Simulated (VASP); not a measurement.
# In in VASP: single point with PBEsol

Aim: the single point of In with PBEsol.

All numbers are computed with VASP 6.6.1; they aren't measurements. Logs are shortened: lines on timing, memory, paths and dates and some standing lists are left out, and cuts for length are marked.

**1. The cell of the first run**

The cell holds a sublattice, 2 atoms: a = 3.136 Å, b = 3.136 Å, c = 14.131 Å, α = 90.00°, β = 90.00°, γ = 120.00°.

**2. Single point, PBEsol**

Contents of INCAR:

```
SYSTEM = In
PREC = Accurate ; ENCUT = 400
EDIFF = 1E-6 ; ISMEAR = 0
SIGMA = 0.1 ; LREAL = .False.
LASPH = .True. ; NELM = 120
ALGO = Normal ; ISIF = 2
LWAVE = .False. ; LCHARG = .False.
GGA = PS ; NBANDS = 20
GGA_COMPAT = .False.
```

Contents of KPOINTS:

```
Automatic mesh
0
Gamma
  12 12 4
  0 0 0
```

Contents of POSCAR:

```
In
1.0
    3.1355898063      0.0000000000      0.0000000000
   -1.5677949031      2.7155004281      0.0000000000
    0.0000000000      0.0000000000     14.1305132300
In
2
Direct
    0.6666666700      0.3333333300      0.2500000000
    0.3333333300      0.6666666700      0.7500000000
```

Potentials or basis: VASP PAW PBE potentials, release 64 (In_d).

Launch:

```
cat potpaw_PBE.64/In_d/POTCAR > POTCAR
mpirun -np 1 vasp_std > vasp.out
```

OUTCAR:

```text
SYSTEM = In
   PREC = Accurate
   ENCUT = 400
   EDIFF = 1E-6
   ISMEAR = 0
   LREAL = .False.
   LASPH = .True.
   NELM = 120
   ISIF = 2
   GGA = PS

 ion  position               nearest neighbor table
   1  0.667  0.333  0.250-
   2  0.333  0.667  0.750-

  LATTYP: Found a hexagonal cell.
 ALAT       =     3.1355898063
 C/A-ratio  =     4.5064929098

  Lattice vectors:

 A1 = (   3.1355898063,   0.0000000000,   0.0000000000)
 A2 = (  -1.5677949031,   2.7155004281,   0.0000000000)
 A3 = (   0.0000000000,   0.0000000000,  14.1305132300)

Analysis of symmetry for initial positions (statically):
=====================================================================
 Subroutine PRICEL returns:
 Original cell was already a primitive cell.

 Routine SETGRP: Setting up the symmetry group for a
 hexagonal supercell.

 Subroutine GETGRP returns: Found 24 space group operations
 (whereof 12 operations were pure point group operations)
 out of a pool of 24 trial point group operations.

The static configuration has the point symmetry D_3d.
 The point group associated with its full space group is D_6h.

Analysis of symmetry for dynamics (positions and initial velocities):
=====================================================================
 Subroutine PRICEL returns:
 Original cell was already a primitive cell.

 Routine SETGRP: Setting up the symmetry group for a
 hexagonal supercell.

 Subroutine GETGRP returns: Found 24 space group operations
 (whereof 12 operations were pure point group operations)
 out of a pool of 24 trial point group operations.

The dynamic configuration has the point symmetry D_3d.
 The point group associated with its full space group is D_6h.

 Subroutine INISYM returns: Found 24 space group operations
 (whereof 12 operations are pure point group operations),
 and found     1 'primitive' translations

----------------------------------------------------------------------------------------

                                     Primitive cell

  volume of cell :     120.3170

  direct lattice vectors                    reciprocal lattice vectors
     3.135589806  0.000000000  0.000000000     0.318919266  0.184128124  0.000000000
    -1.567794903  2.715500428  0.000000000     0.000000000  0.368256248  0.000000000
     0.000000000  0.000000000 14.130513230     0.000000000  0.000000000  0.070768838

  length of vectors
     3.135589806  3.135589806 14.130513230     0.368256248  0.368256248  0.070768838

[... 78 lines left out ...]
   ENCUT  =  400.0 eV  29.40 Ry    5.42 a.u.   5.11  5.11 23.04*2*pi/ulx,y,z
   NELM   =    120;   NELMIN=  2; NELMDL= -5     # of ELM steps
   EDIFF  = 0.1E-05   stopping-criterion for ELM
   LREAL  =      F    real-space projection
   EDIFFG = 0.1E-04   stopping-criterion for IOM
   NSW    =      0    number of steps for IOM
   IBRION =     -1    ionic relax: 0-MD 1-quasi-New 2-CG
   NFREE  =      0    steps in history (QN), initial steepest desc. (CG)
   ISIF   =      2    stress and relaxation
   ISYM   =      2    0-nonsym 1-usesym 2-fastsym
   POTIM  = 0.5000    time-step for ionic-motion
   TEBEG  =    0.0;   TEEND  =   0.0 temperature during run
   PSTRESS=    0.0 pullay stress
   NELECT =      26.0000    total number of electrons
   NUPDOWN=      -1.0000    fix difference up-down
   EMIN   =  10.00;   EMAX   =-10.00  energy-range for DOS
   EFERMI =   0.00;   METHOD = LEGACY
   ISMEAR =     0;   SIGMA  =   0.10  broadening in eV -4-tet -1-fermi 0-gaus
   EFERMI_NEDOS =   21; number of points for ismear=-14 and -15
   IALGO  =     38    algorithm
   IMIX   =      4    mixing-type and parameters
     AMIX     =   0.40;   BMIX     =  1.00
     AMIX_MAG =   1.60;   BMIX_MAG =  1.00
  volume/ion in A,a.u.               =      60.16       405.97
  Fermi-wavevector in a.u.,A,eV,Ry     =   0.982404  1.856475 13.131231  0.965118
  Thomas-Fermi vector in A             =   2.113484
   LORBIT       =      0    0 simple, 1 ext, 2 COOP (PROOUT), +10 PAW based schemes
   GGA     = PS    functional components
   LHFCALC =     F    Hartree Fock is set to
   AEXX    =    0.0000 exact exchange contribution
   IVDW    =     0    specifies the selected vdW correction
   LEPSILON=     F    determine dielectric tensor
   LRPA    =     F    only Hartree local field effects (RPA)
 non-spin polarized calculation
 Gauss-broadening in eV      SIGMA  =   0.10
  energy-cutoff  :      400.00
  volume of cell :      120.32
 maximum number of plane-waves:      2215
   NGX = 11   NGY = 11   NGZ = 47

 number of electron      26.0000006 magnetization

 Free energy of the ion-electron system (eV)
  ---------------------------------------------------
  ext. energy  EPLUGINS =         0.00000000
  ---------------------------------------------------
  free energy    TOTEN  =        -4.86410142 eV

  energy without entropy =       -4.85719371  energy(sigma->0) =       -4.86064757

 E-fermi :   0.9624     XC(G=0):  -6.0517

 val. band max:        0.9513221020   @ k =   0.2500   0.0000   0.0000
 cond. band min:       0.9827690498   @ k =   0.2500   0.0000   0.2500
 fundamental gap:      0.0314469478
 Fermi energy:         0.9623720520

 k-point     1 :       0.0000    0.0000    0.0000
  band No.  band energies     occupation
      1     -13.8006      2.00000
      2     -13.8006      2.00000
      3     -13.6415      2.00000
      4     -13.6415      2.00000
      5     -13.6415      2.00000
      6     -13.6415      2.00000
[... 541 lines left out ...]
     19       8.9209      0.00000
     20       8.9316      0.00000

 [... further k-points ...]

------------------------ aborting loop because EDIFF is reached ----------------------------------------

  FORCE on cell =-STRESS in cart. coord.  units (eV):
  Direction    XX          YY          ZZ          XY          YZ          ZX
  --------------------------------------------------------------------------------------
  -------------------------------------------------------------------------------------
  Total       -0.7173643     -0.7173643     -0.0624037     -0.0000000     -0.0000000      0.0000000
  in kB       -9.5526372     -9.5526372     -0.8309869     -0.0000000     -0.0000000      0.0000000
  external PRESSURE =      -6.6454204 kB  Pullay stress =       0.0000000 kB

 VOLUME and BASIS-vectors are now :
 -----------------------------------------------------------------------------
  energy-cutoff  :      400.00
  volume of cell :      120.32
      direct lattice vectors                 reciprocal lattice vectors
     3.135589806  0.000000000  0.000000000     0.318919266  0.184128124  0.000000000
    -1.567794903  2.715500428  0.000000000     0.000000000  0.368256248  0.000000000
     0.000000000  0.000000000 14.130513230     0.000000000  0.000000000  0.070768838

 POSITION                                       TOTAL-FORCE (eV/Angst)
 -----------------------------------------------------------------------------------
      1.56779      0.90517      3.53263        -0.000000      0.000000      0.000000
     -0.00000      1.81033     10.59788         0.000000     -0.000000      0.000000
 -----------------------------------------------------------------------------------
    total drift:                               -0.000003      0.000002      0.000000

  FREE ENERGIE OF THE ION-ELECTRON SYSTEM (eV)
  ---------------------------------------------------
  free  energy   TOTEN  =        -4.8641014241 eV

  energy  without entropy=       -4.8571937083  energy(sigma->0) =       -4.86064757
```

It took 73 s on 1 thread of Intel Xeon 8481C, shared host; peak memory 0.23 GiB.

What came out:

* Free energy: -4.8641 eV
* Pressure: -0.7 GPa
* Band gap on the k mesh: zero (bands 13 and 14 overlap by 3.73 eV)

Caveat: the PAW data sets were made with another functional, which shifts forces and pressure a little; spin-orbit coupling is left out, which moves the levels of the heavy elements.

The gap in the log of VASP goes by the Fermi energy; the results here count the filled bands.